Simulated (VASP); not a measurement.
# Gd3Bi (Fm-3m) in VASP: a series of runs

The runs below take Gd3Bi through single point, with r2SCAN+U.

Program: VASP 6.6.1. These are calculated values, not measurements. Logs are shortened: lines on timing, memory, paths and dates and some standing lists are left out, and cuts for length are marked.

### 1 The cell of the first run

Symmetry: Fm-3m, No. 225, cubic system. The conventional cell has a = 8.153 Å, b = 8.153 Å, c = 8.153 Å, α = 90.00°, β = 90.00°, γ = 90.00°. Within 4.6 Å of Gd (site symmetry m-3m) lie 8 Gd at 3.53 Å and 6 Bi at 4.08 Å. Gd (site symmetry -43m) has 10 Gd at 3.53 to 4.08 Å and 4 Bi at 3.53 Å within 4.6 Å. Within 4.6 Å of Bi (site symmetry m-3m) lie 14 Gd at 3.53 to 4.08 Å.

### 2 Single point, r2SCAN+U, collinear spin

POSCAR reads:

```
Gd3Bi
1.0
    0.0000000000      4.0765232900      4.0765232900
    4.0765232900      0.0000000000      4.0765232900
    4.0765232900      4.0765232900      0.0000000000
Gd Bi
3 1
Direct
    0.5000000000      0.5000000000      0.5000000000
    0.2500000000      0.2500000000      0.2500000000
    0.7500000000      0.7500000000      0.7500000000
    0.0000000000      0.0000000000      0.0000000000
```

INCAR.step1 reads:

```
SYSTEM = Gd3Bi
PREC = Accurate
ENCUT = 520
ISMEAR = -5
SIGMA = 0.1079
LREAL = .FALSE.
LASPH = .TRUE.
NELM = 150
ISPIN = 2
MAGMOM = 9.25 8.85 8.85 -0.22
LMAXMIX = 6
LDAU = .TRUE.
LDAUTYPE = 2
LDAUL = 3 -1
LDAUU = 3.85 0
LDAUJ = 0 0
GGA = PE
ALGO = Normal
EDIFF = 1E-4
LWAVE = .TRUE.
LCHARG = .FALSE.
```

INCAR.step2 reads:

```
SYSTEM = Gd3Bi
PREC = Accurate
ENCUT = 520
EDIFF = 1E-6
ISMEAR = 0
SIGMA = 0.1079
LREAL = .FALSE.
LASPH = .TRUE.
NELM = 150
ALGO = Normal
ISIF = 2
LWAVE = .FALSE.
LCHARG = .FALSE.
ISPIN = 2
MAGMOM = 9.25 8.85 8.85 -0.22
LORBIT = 10
LMAXMIX = 6
LDAU = .TRUE.
LDAUTYPE = 2
LDAUL = 3 -1
LDAUU = 3.85 0
LDAUJ = 0 0
LDAUPRINT = 1
METAGGA = R2SCAN
LMIXTAU = .TRUE.
ISTART = 1
```

KPOINTS reads:

```
regular mesh
0
G
  5 5 5
  0 0 0
```

Potentials or basis: VASP PAW PBE potentials, release 64 (Gd, Bi_d).

On the command line:

```
$ cat potpaw_PBE.64/Gd/POTCAR potpaw_PBE.64/Bi_d/POTCAR > POTCAR
$ cp INCAR.step1 INCAR
$ mpirun -np 1 vasp_std > vasp.out
$ cp INCAR.step2 INCAR
$ mpirun -np 1 vasp_std > vasp.out
```

OUTCAR:

```text
SYSTEM = Gd3Bi
   PREC = Accurate
   ENCUT = 520
   EDIFF = 1E-6
   ISMEAR = 0
   LREAL = .FALSE.
   LASPH = .TRUE.
   NELM = 150
   ISIF = 2
   ISPIN = 2
   LORBIT = 10
   METAGGA = R2SCAN
   ISTART = 1

 ion  position               nearest neighbor table
   1  0.500  0.500  0.500-   2 3.53   2 3.53   2 3.53   3 3.53   3 3.53   3 3.53   3 3.53   2 3.53

   2  0.250  0.250  0.250-   4 3.53   4 3.53   4 3.53   1 3.53   1 3.53   1 3.53   4 3.53   1 3.53

   3  0.750  0.750  0.750-   1 3.53   1 3.53   1 3.53   4 3.53   4 3.53   4 3.53   4 3.53   1 3.53

   4  0.000  0.000  0.000-   3 3.53   3 3.53   3 3.53   2 3.53   2 3.53   2 3.53   3 3.53   2 3.53

  LATTYP: Found a face centered cubic cell.
 ALAT       =     8.1530465800

  Lattice vectors:

 A1 = (   0.0000000000,   4.0765232900,   4.0765232900)
 A2 = (   4.0765232900,   0.0000000000,   4.0765232900)
 A3 = (   4.0765232900,   4.0765232900,   0.0000000000)

Analysis of symmetry for initial positions (statically):
=====================================================================
 Subroutine PRICEL returns:
 Original cell was already a primitive cell.

 Routine SETGRP: Setting up the symmetry group for a
 face centered cubic supercell.

 Subroutine GETGRP returns: Found 48 space group operations
 (whereof 48 operations were pure point group operations)
 out of a pool of 48 trial point group operations.

The static configuration has the point symmetry O_h .

Analysis of symmetry for dynamics (positions and initial velocities):
=====================================================================
 Subroutine PRICEL returns:
 Original cell was already a primitive cell.

 Routine SETGRP: Setting up the symmetry group for a
 face centered cubic supercell.

 Subroutine GETGRP returns: Found 48 space group operations
 (whereof 48 operations were pure point group operations)
 out of a pool of 48 trial point group operations.

The dynamic configuration has the point symmetry O_h .

Analysis of structural, dynamic, and magnetic symmetry:
=====================================================================
 Subroutine PRICEL returns:
 Original cell was already a primitive cell.

 Routine SETGRP: Setting up the symmetry group for a
 face centered cubic supercell.

 Subroutine GETGRP returns: Found 48 space group operations
 (whereof 48 operations were pure point group operations)
 out of a pool of 48 trial point group operations.

The overall configuration has the point symmetry O_h .

 Subroutine INISYM returns: Found 48 space group operations
 (whereof 48 operations are pure point group operations),
 and found     1 'primitive' translations

----------------------------------------------------------------------------------------

                                     Primitive cell

  volume of cell :     135.4877

  direct lattice vectors                    reciprocal lattice vectors
     0.000000000  4.076523290  4.076523290    -0.122653537  0.122653537  0.122653537
     4.076523290  0.000000000  4.076523290     0.122653537 -0.122653537  0.122653537
     4.076523290  4.076523290  0.000000000     0.122653537  0.122653537 -0.122653537

  length of vectors
     5.765074524  5.765074524  5.765074524     0.212442158  0.212442158  0.212442158

  position of ions in fractional coordinates (direct lattice)
     0.500000000  0.500000000  0.500000000
     0.250000000  0.250000000  0.250000000
     0.750000000  0.750000000  0.750000000
     0.000000000  0.000000000  0.000000000

[... 65 lines left out ...]
   EDIFFG = 0.1E-04   stopping-criterion for IOM
   NSW    =      0    number of steps for IOM
   IBRION =     -1    ionic relax: 0-MD 1-quasi-New 2-CG
   NFREE  =      0    steps in history (QN), initial steepest desc. (CG)
   ISIF   =      2    stress and relaxation
   ISYM   =      2    0-nonsym 1-usesym 2-fastsym
   POTIM  = 0.5000    time-step for ionic-motion
   TEBEG  =    0.0;   TEEND  =   0.0 temperature during run
   PSTRESS=    0.0 pullay stress
   NELECT =      69.0000    total number of electrons
   NUPDOWN=      -1.0000    fix difference up-down
   EMIN   =  10.00;   EMAX   =-10.00  energy-range for DOS
   EFERMI =   0.00;   METHOD = LEGACY
   ISMEAR =     0;   SIGMA  =   0.11  broadening in eV -4-tet -1-fermi 0-gaus
   EFERMI_NEDOS =   21; number of points for ismear=-14 and -15
   IALGO  =     38    algorithm
   IMIX   =      4    mixing-type and parameters
     AMIX     =   0.40;   BMIX     =  1.00
     AMIX_MAG =   1.60;   BMIX_MAG =  1.00
  volume/ion in A,a.u.               =      33.87       228.58
  Fermi-wavevector in a.u.,A,eV,Ry     =   1.307348  2.470530 23.254524  1.709159
  Thomas-Fermi vector in A             =   2.438089
   LORBIT       =     10    0 simple, 1 ext, 2 COOP (PROOUT), +10 PAW based schemes
 LDA+U is selected, type is set to LDAUTYPE =  2
   angular momentum for each species LDAUL =     3   -1
   U (eV)           for each species LDAUU =   3.9  0.0
   J (eV)           for each species LDAUJ =   0.0  0.0
   METAGGA = R2SCAN    functional components
   LHFCALC =     F    Hartree Fock is set to
   AEXX    =    0.0000 exact exchange contribution
   IVDW    =     0    specifies the selected vdW correction
   LEPSILON=     F    determine dielectric tensor
   LRPA    =     F    only Hartree local field effects (RPA)
 spin polarized calculation
 Gauss-broadening in eV      SIGMA  =   0.11
  energy-cutoff  :      520.00
  volume of cell :      135.49
 maximum number of plane-waves:      3695
 NGX is ok and might be reduce to    48

atom =   1  type =  1  l = 3

 onsite density matrix

spin component  1
[... 103 lines left out ...]
  o =  0.0003  v =  0.0000  0.0000  0.0000  0.0000  0.0000  0.0000  0.0000  0.0000 -0.0000  0.0000  1.0000  0.0000 -0.0000 -0.0000      0.0000  0.0000  0.0000  0.0000  0.0000  0.0000  0.0000  0.0000  0.0000  0.0000  0.0000  0.0000  0.0000  0.0000
  o =  0.0003  v =  0.0000  0.0000  0.0000  0.0000  0.0000  0.0000  0.0000  0.7906 -0.0000  0.6124 -0.0000  0.0000 -0.0000 -0.0000      0.0000  0.0000  0.0000  0.0000  0.0000  0.0000  0.0000  0.0000  0.0000  0.0000  0.0000  0.0000  0.0000  0.0000
  o =  0.0003  v =  0.0000  0.0000  0.0000  0.0000  0.0000  0.0000  0.0000 -0.0000 -0.0000 -0.0000 -0.0000  0.6124  0.0000 -0.7906      0.0000  0.0000  0.0000  0.0000  0.0000  0.0000  0.0000  0.0000  0.0000  0.0000  0.0000  0.0000  0.0000  0.0000
  o =  0.0006  v =  0.0000  0.0000  0.0000  0.0000  0.0000  0.0000  0.0000 -0.6124 -0.0000  0.7906  0.0000  0.0001 -0.0001  0.0001      0.0000  0.0000  0.0000  0.0000  0.0000  0.0000  0.0000  0.0000  0.0000  0.0000  0.0000  0.0000  0.0000  0.0000
  o =  0.0006  v =  0.0000  0.0000  0.0000  0.0000  0.0000  0.0000  0.0000  0.0001  0.0000 -0.0001  0.0000  0.7906 -0.0000  0.6124      0.0000  0.0000  0.0000  0.0000  0.0000  0.0000  0.0000  0.0000  0.0000  0.0000  0.0000  0.0000  0.0000  0.0000
  o =  0.0006  v =  0.0000  0.0000  0.0000  0.0000  0.0000  0.0000  0.0000  0.0000 -0.0000 -0.0000 -0.0000 -0.0000 -1.0000 -0.0000      0.0000  0.0000  0.0000  0.0000  0.0000  0.0000  0.0000  0.0000  0.0000  0.0000  0.0000  0.0000  0.0000  0.0000
  o =  0.0007  v =  0.0000  0.0000  0.0000  0.0000  0.0000  0.0000  0.0000  0.0000 -1.0000 -0.0000 -0.0000  0.0000  0.0000  0.0000      0.0000  0.0000  0.0000  0.0000  0.0000  0.0000  0.0000  0.0000  0.0000  0.0000  0.0000  0.0000  0.0000  0.0000
  o =  0.9901  v =  0.0000 -0.0000  0.0000 -0.0008 -0.6124 -0.0000  0.7906  0.0000  0.0000  0.0000  0.0000  0.0000  0.0000  0.0000      0.0000  0.0000  0.0000  0.0000  0.0000  0.0000  0.0000  0.0000  0.0000  0.0000  0.0000  0.0000  0.0000  0.0000
  o =  0.9901  v = -0.7906 -0.0000 -0.6124  0.0000 -0.0000  0.0000  0.0000  0.0000  0.0000  0.0000  0.0000  0.0000  0.0000  0.0000      0.0000  0.0000  0.0000  0.0000  0.0000  0.0000  0.0000  0.0000  0.0000  0.0000  0.0000  0.0000  0.0000  0.0000
  o =  0.9901  v =  0.0000  0.0000  0.0000  1.0000 -0.0005 -0.0000  0.0006  0.0000  0.0000  0.0000  0.0000  0.0000  0.0000  0.0000      0.0000  0.0000  0.0000  0.0000  0.0000  0.0000  0.0000  0.0000  0.0000  0.0000  0.0000  0.0000  0.0000  0.0000
  o =  0.9902  v =  0.0000  1.0000 -0.0000 -0.0000 -0.0000 -0.0000  0.0000  0.0000  0.0000  0.0000  0.0000  0.0000  0.0000  0.0000      0.0000  0.0000  0.0000  0.0000  0.0000  0.0000  0.0000  0.0000  0.0000  0.0000  0.0000  0.0000  0.0000  0.0000
  o =  0.9905  v =  0.0000  0.0000  0.0000  0.0000  0.0665  0.9965  0.0515  0.0000  0.0000  0.0000  0.0000  0.0000  0.0000  0.0000      0.0000  0.0000  0.0000  0.0000  0.0000  0.0000  0.0000  0.0000  0.0000  0.0000  0.0000  0.0000  0.0000  0.0000
  o =  0.9905  v =  0.0000  0.0000 -0.0000  0.0000  0.7878 -0.0842  0.6102  0.0000  0.0000  0.0000  0.0000  0.0000  0.0000  0.0000      0.0000  0.0000  0.0000  0.0000  0.0000  0.0000  0.0000  0.0000  0.0000  0.0000  0.0000  0.0000  0.0000  0.0000
  o =  0.9905  v =  0.6124 -0.0000 -0.7906  0.0000 -0.0000  0.0000  0.0000  0.0000  0.0000  0.0000  0.0000  0.0000  0.0000  0.0000      0.0000  0.0000  0.0000  0.0000  0.0000  0.0000  0.0000  0.0000  0.0000  0.0000  0.0000  0.0000  0.0000  0.0000

 number of electron      69.0000017 magnetization      26.9583708

 Free energy of the ion-electron system (eV)
  ---------------------------------------------------
  ext. energy  EPLUGINS =         0.00000000
  ---------------------------------------------------
  free energy    TOTEN  =      -182.71550918 eV

  energy without entropy =     -182.69708669  energy(sigma->0) =     -182.70629793

 E-fermi :   4.2546     XC(G=0): -10.4410

 val. band max:        4.2509043404   @ k =  -0.4000   0.4000   0.0000
 cond. band min:       4.2902296572   @ k =  -0.2000   0.2000   0.0000
 fundamental gap:      0.0393253168
 Fermi energy:         4.2546286594

 spin component 1

 k-point     1 :       0.0000    0.0000    0.0000
  band No.  band energies     occupation
      1     -43.5542      1.00000
      2     -43.5363      1.00000
      3     -43.0788      1.00000
      4     -20.3311      1.00000
      5     -20.3311      1.00000
      6     -20.3311      1.00000
[... 479 lines left out ...]
     45       3.1060      1.00000
     46       3.4898      1.00000
 Fermi energy:         4.2546286594

 spin component 2

 k-point     1 :       0.0000    0.0000    0.0000
  band No.  band energies     occupation
      1     -39.4038      1.00000
      2     -39.3855      1.00000
      3     -38.8057      1.00000
      4     -19.1721      1.00000
      5     -19.1721      1.00000
      6     -19.1721      1.00000
[... 479 lines left out ...]
     45       7.7326      0.00000
     46       7.7546      0.00000
 [bands above 46 left out]

------------------------ aborting loop because EDIFF is reached ----------------------------------------

  FORCE on cell =-STRESS in cart. coord.  units (eV):
  Direction    XX          YY          ZZ          XY          YZ          ZX
  --------------------------------------------------------------------------------------
  -------------------------------------------------------------------------------------
  Total       -2.1798999     -2.1798999     -2.1798999      0.0000000      0.0000000     -0.0000000
  in kB      -25.7778897    -25.7778897    -25.7778897      0.0000000      0.0000000     -0.0000000
  external PRESSURE =     -25.7778897 kB  Pullay stress =       0.0000000 kB

 VOLUME and BASIS-vectors are now :
 -----------------------------------------------------------------------------
  energy-cutoff  :      520.00
  volume of cell :      135.49
      direct lattice vectors                 reciprocal lattice vectors
     0.000000000  4.076523290  4.076523290    -0.122653537  0.122653537  0.122653537
     4.076523290  0.000000000  4.076523290     0.122653537 -0.122653537  0.122653537
     4.076523290  4.076523290  0.000000000     0.122653537  0.122653537 -0.122653537

 POSITION                                       TOTAL-FORCE (eV/Angst)
 -----------------------------------------------------------------------------------
      4.07652      4.07652      4.07652         0.000000      0.000000     -0.000000
      2.03826      2.03826      2.03826         0.000000      0.000000      0.000000
      6.11478      6.11478      6.11478        -0.000000     -0.000000      0.000000
      0.00000      0.00000      0.00000         0.000000      0.000000     -0.000000
 -----------------------------------------------------------------------------------
    total drift:                               -0.000000     -0.000000     -0.000000

  FREE ENERGIE OF THE ION-ELECTRON SYSTEM (eV)
  ---------------------------------------------------
  free  energy   TOTEN  =      -182.7155091781 eV

  energy  without entropy=     -182.6970866857  energy(sigma->0) =     -182.70629793

 total charge

# of ion       s       p       d       f       tot
--------------------------------------------------
    1        2.046   5.596   0.724   6.922  15.289
    2        2.049   5.618   0.595   6.930  15.192
    3        2.049   5.618   0.595   6.930  15.192
    4        1.441   1.477   9.884   0.000  12.802
--------------------------------------------------
tot          7.584  18.310  11.798  20.782  58.475

 magnetization (x)

# of ion       s       p       d       f       tot
--------------------------------------------------
    1        0.042  -0.080   0.679   6.919   7.561
    2        0.029  -0.091   0.505   6.923   7.366
    3        0.029  -0.091   0.505   6.923   7.366
    4        0.061  -0.256   0.035   0.000  -0.161
--------------------------------------------------
tot          0.161  -0.517   1.723  20.766  22.132
```

Wall time 9.6 min (1 thread of Intel Xeon 6975P-C (Granite Rapids), shared host); peak memory 0.5 GiB.

Results:

| Quantity | Value |
| --- | --- |
| Free energy | -182.7155 eV |
| Pressure | -2.6 GPa |
| Net moment | 26.96 μB per cell |
| Site moments | Gd +7.56, +7.37 (each value once); Bi -0.16 μB |
| Valence electrons inside the program's atomic spheres | Gd 15.29, 15.19 (each value once); Bi 12.80 |

Eigenvalues of the final occupation matrices:
```tsv
site	spin	trace	eigenvalues
site 1 f	1	6.93	0.99 0.99 0.99 0.99 0.99 0.99 0.99
site 1 f	2	0.00	0.00 0.00 0.00 0.00 0.00 0.00 0.00
site 2 f	1	6.93	0.99 0.99 0.99 0.99 0.99 0.99 0.99
site 2 f	2	0.00	0.00 0.00 0.00 0.00 0.00 0.00 0.00
site 3 f	1	6.93	0.99 0.99 0.99 0.99 0.99 0.99 0.99
site 3 f	2	0.00	0.00 0.00 0.00 0.00 0.00 0.00 0.00
```

Caveat: the PAW data sets were made with another functional, which shifts forces and pressure a little; spin-orbit coupling is left out, which moves the levels of the heavy elements.

### 3 Single point, r2SCAN+U, collinear spin, ferrimagnetic start

POSCAR is that of step 2.

INCAR.step1 reads:

```
SYSTEM = Gd3Bi
  ALGO = Normal
  EDIFF = 1E-4
  ENCUT = 520
  GGA = PE
  ISMEAR = 0
  ISPIN = 2
  LASPH = .True.
  LCHARG = .False.
  LDAU = .True.
  LDAUJ = 0 0
  LDAUL = 3 -1
  LDAUTYPE = 2
  LDAUU = 3.85 0
  LMAXMIX = 6
  LREAL = .False.
  LWAVE = .True.
  MAGMOM = 7 -7 7 0
  NBANDS = 46
  NELM = 150
  PREC = Accurate
  SIGMA = 0.1079
```

INCAR.step2 reads:

```
SYSTEM = Gd3Bi
  ALGO = Normal
  EDIFF = 1E-6
  ENCUT = 520
  ISIF = 2
  ISMEAR = 0
  ISPIN = 2
  ISTART = 1
  LASPH = .True.
  LCHARG = .False.
  LDAU = .True.
  LDAUJ = 0 0
  LDAUL = 3 -1
  LDAUPRINT = 1
  LDAUTYPE = 2
  LDAUU = 3.85 0
  LMAXMIX = 6
  LMIXTAU = .True.
  LORBIT = 11
  LREAL = .False.
  LWAVE = .False.
  MAGMOM = 7 -7 7 0
  METAGGA = R2SCAN
  NBANDS = 46
  NELM = 150
  PREC = Accurate
  SIGMA = 0.1079
```

KPOINTS reads:

```
k-points
0
Gamma
  5 5 5
  0 0 0
```

Potentials or basis: VASP PAW PBE potentials, release 64 (Gd, Bi_d).

On the command line:

```
$ cat potpaw_PBE.64/Gd/POTCAR potpaw_PBE.64/Bi_d/POTCAR > POTCAR
$ cp INCAR.step1 INCAR
$ mpirun -np 1 vasp_std > vasp.out
$ cp INCAR.step2 INCAR
$ mpirun -np 1 vasp_std > vasp.out
```

It took 11 min on 1 thread of Intel Xeon 6975P-C (Granite Rapids), shared host; peak memory 0.49 GiB.

The run converged. Its results:

| Quantity | Value |
| --- | --- |
| Free energy | -181.8894 eV |
| Pressure | -3.7 GPa |
| Net moment | 10.49 μB per cell |
| Site moments | Gd +7.40, -6.71, +7.27; Bi -0.06 μB |
| Valence electrons inside the program's atomic spheres | Gd 15.27, 15.14, 15.20; Bi 12.78 |

Levels at points of the mesh, in eV from the Fermi level:
Spin up:
| k point | band 37 | band 38 | band 39 | band 40 | band 41 | band 42 | band 43 | band 44 |
| --- | --- | --- | --- | --- | --- | --- | --- | --- |
| (0.00, 0.00, 0.00) | -1.57 | -1.57 | -0.35 | -0.35 | -0.35 | 2.27 | 2.27 | 2.27 |
Spin down:
```tsv
k point	band 27	band 28	band 29	band 30	band 31	band 32
(0.00, 0.00, 0.00)	-2.70	-2.70	-1.44	-0.54	-0.54	1.59
```

Eigenvalues of the final occupation matrices:
```csv
site,spin,trace,eigenvalues
site 1 f,1,6.93,0.99 0.99 0.99 0.99 0.99 0.99 0.99
site 1 f,2,0.00,0.00 0.00 0.00 0.00 0.00 0.00 0.00
site 2 f,1,0.02,0.00 0.00 0.00 0.00 0.00 0.00 0.00
site 2 f,2,6.93,0.99 0.99 0.99 0.99 0.99 0.99 0.99
site 3 f,1,6.93,0.99 0.99 0.99 0.99 0.99 0.99 0.99
site 3 f,2,0.01,0.00 0.00 0.00 0.00 0.00 0.00 0.00
```

Caveat: the cell stands under tension; the PAW data sets were made with another functional, which shifts forces and pressure a little; spin-orbit coupling is left out, which moves the levels of the heavy elements. The state reached can hang on the start; a lower one may exist.
